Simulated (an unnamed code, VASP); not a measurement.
**ReMo7S16: VASP beside the unnamed code**

The input INCAR:

```
SYSTEM = ReMo7S16
ALGO = Normal ; EDIFF = 1E-6
ENCUT = 520 ; GGA = PS
ISIF = 2 ; ISMEAR = 0
ISPIN = 2 ; LASPH = .TRUE.
LCHARG = .FALSE. ; LDAU = .TRUE.
LDAUJ = 0 0 0 ; LDAUL = 2 -1 -1
LDAUPRINT = 1 ; LDAUTYPE = 2
LDAUU = 2 0 0 ; LMAXMIX = 4
LORBIT = 11 ; LREAL = Auto
LUSENCCL = .FALSE. ; LWAVE = .FALSE.
MAGMOM = 3 0 0 0 0 0 0 0 0 0 0 0 0 0 0 0 0 0 0 0 0 0 0 0 ; NBANDS = 122
NELM = 150 ; PREC = Accurate
SIGMA = 0.05
```

Contents of KPOINTS:

```
k-points
0
G
  3 3 2
  0 0 0
```

File POSCAR:

```
ReMo7S16
1.0
    6.3379961000      0.0000000000      0.0000000000
   -3.1689980000      5.4888656000      0.0000000000
    0.0000000000      0.0000000000     12.3240000000
Re Mo S
1 7 16
Direct
    0.1666666667      0.3333333333      0.2500000000
    0.1648309489      0.8324154744      0.2500000000
    0.6675845256      0.3351690511      0.2500000000
    0.6675845256      0.8324154744      0.2500000000
    0.3333279472      0.1666720528      0.7500000000
    0.3333279472      0.6666558945      0.7500000000
    0.8333441055      0.1666720528      0.7500000000
    0.8333333333      0.6666666667      0.7500000000
    0.1666666667      0.3333333333      0.6241038936
    0.1667169548      0.8333584774      0.6240794844
    0.6666415226      0.3332830452      0.6240794844
    0.6666415226      0.8333584774      0.6240794844
    0.3321583312      0.1678416688      0.1250631807
    0.3321583312      0.6643166625      0.1250631807
    0.8356833375      0.1678416688      0.1250631807
    0.8333333333      0.6666666667      0.1235096617
    0.1666666667      0.3333333333      0.8758961064
    0.1667169548      0.8333584774      0.8759205156
    0.6666415226      0.3332830452      0.8759205156
    0.6666415226      0.8333584774      0.8759205156
    0.3321583312      0.1678416688      0.3749368193
    0.3321583312      0.6643166625      0.3749368193
    0.8356833375      0.1678416688      0.3749368193
    0.8333333333      0.6666666667      0.3764903383
```

Input for the unnamed code:

```yaml
crystal:
  lattice:
    - [6.3379961, 0.0, 0.0]
    - [-3.168998, 5.4888656, 0.0]
    - [0.0, 0.0, 12.324]
  atoms:
    - { symbol: Re, position: [0.1666666667, 0.3333333333, 0.25], spin: 3.0 }
    - { symbol: Mo, position: [0.1648309489, 0.8324154744, 0.25] }
    - { symbol: Mo, position: [0.6675845256, 0.3351690511, 0.25] }
    - { symbol: Mo, position: [0.6675845256, 0.8324154744, 0.25] }
    - { symbol: Mo, position: [0.3333279472, 0.1666720528, 0.75] }
    - { symbol: Mo, position: [0.3333279472, 0.6666558945, 0.75] }
    - { symbol: Mo, position: [0.8333441055, 0.1666720528, 0.75] }
    - { symbol: Mo, position: [0.8333333333, 0.6666666667, 0.75] }
    - { symbol: S, position: [0.1666666667, 0.3333333333, 0.6241038936] }
    - { symbol: S, position: [0.1667169548, 0.8333584774, 0.6240794844] }
    - { symbol: S, position: [0.6666415226, 0.3332830452, 0.6240794844] }
    - { symbol: S, position: [0.6666415226, 0.8333584774, 0.6240794844] }
    - { symbol: S, position: [0.3321583312, 0.1678416688, 0.1250631807] }
    - { symbol: S, position: [0.3321583312, 0.6643166625, 0.1250631807] }
    - { symbol: S, position: [0.8356833375, 0.1678416688, 0.1250631807] }
    - { symbol: S, position: [0.8333333333, 0.6666666667, 0.1235096617] }
    - { symbol: S, position: [0.1666666667, 0.3333333333, 0.8758961064] }
    - { symbol: S, position: [0.1667169548, 0.8333584774, 0.8759205156] }
    - { symbol: S, position: [0.6666415226, 0.3332830452, 0.8759205156] }
    - { symbol: S, position: [0.6666415226, 0.8333584774, 0.8759205156] }
    - { symbol: S, position: [0.3321583312, 0.1678416688, 0.3749368193] }
    - { symbol: S, position: [0.3321583312, 0.6643166625, 0.3749368193] }
    - { symbol: S, position: [0.8356833375, 0.1678416688, 0.3749368193] }
    - { symbol: S, position: [0.8333333333, 0.6666666667, 0.3764903383] }
basis:
  ecutwfc: 420
  ecutrho_ratio: 4
kpoints:
  mp_grid: { grid: [3, 3, 2] }
hamiltonian:
  xc: pbesol
  hubbard: { sites: [{ site: 0, l: d, u_eff: 2.0 }] }
scf:
  occupations: { method: gaussian, width: 0.05 }
output:
  forces: true
  stress: true
  eigenvalues: true
  populations: true
  hubbard: { sites: [{ site: 0, l: d }] }
  write_density: true
  write_potential: true
  elf: true
  volumetric_format: npy
magnetization:
  spin_polarized: true
```

Alike in both runs: task single point; functional PBEsol; k mesh 3 × 3 × 2; occupations gaussian, width 0.05 eV; collinear spin; Hubbard terms Re d U = 2.0 eV.

|  | VASP | unnamed code |
| --- | --- | --- |
| version | VASP 6.6.1 | unnamed code |
| potentials or method | VASP PAW PBE potentials, release 64 (Re, Mo_sv, S) | scalar-relativistic, plane waves, PAW |
| plane-wave cutoff (eV) | 520 | 420 |
| valence electrons in the cell | 201 | 209 |

|  | VASP | unnamed code | unnamed code less VASP |
| --- | --- | --- | --- |
| gap on the k mesh at the Fermi level (eV) | none | none | - |
| pressure (GPa) | -1.6 | -1.7 | -0.11 |
| traceless stress, the component that is largest in VASP (GPa) | 1.80 | 1.79 | -0.019 |
| rms of the force components (eV/Å) | 0.019 | 0.002 | -0.0175 |
| net moment per atom (μB) | 0.00 | 0.00 | 0.000 |

VASP's potentials were made for PBE, not for PBEsol. The programs project onto different local orbitals, so the same U acts differently, and such runs can settle in different states. Atom by atom the forces differ by 0.019 eV/Å (rms over components). A gap of «none» marks a metal or a gap that the smearing closes. VASP's potentials hold 201 valence electrons a cell and the unnamed code's 209, so a difference there can come from the potentials and not from the codes. The unnamed code's warnings: filled band counts differ across k points, seeded moment not kept.

The k mesh is coarse, so the values compare programs but aren't converged. Spin-orbit coupling is off throughout.

Cost of the runs:

|  | VASP | unnamed code |
| --- | --- | --- |
| wall time | not given | 17 s |
| run on | 1 MPI rank | 8 threads |
| processor | AMD EPYC 7R13 (Zen 3) | Intel Xeon 6975P-C (Granite Rapids) |
| GPUs | 1 NVIDIA H100 GPU | none |
| launch command | `mpirun -np 1 vasp_std > vasp.out` | `dft run input.yaml --threads 8 --pin off --max-ram 16384MiB --backend cpu --events-out ev --progress --plain --runs-dir out` |

Each run was timed once on a host shared with other jobs, which can slow it. A time includes anything else that the run computed. The unnamed code was a development build. These times show the scale of the cost.
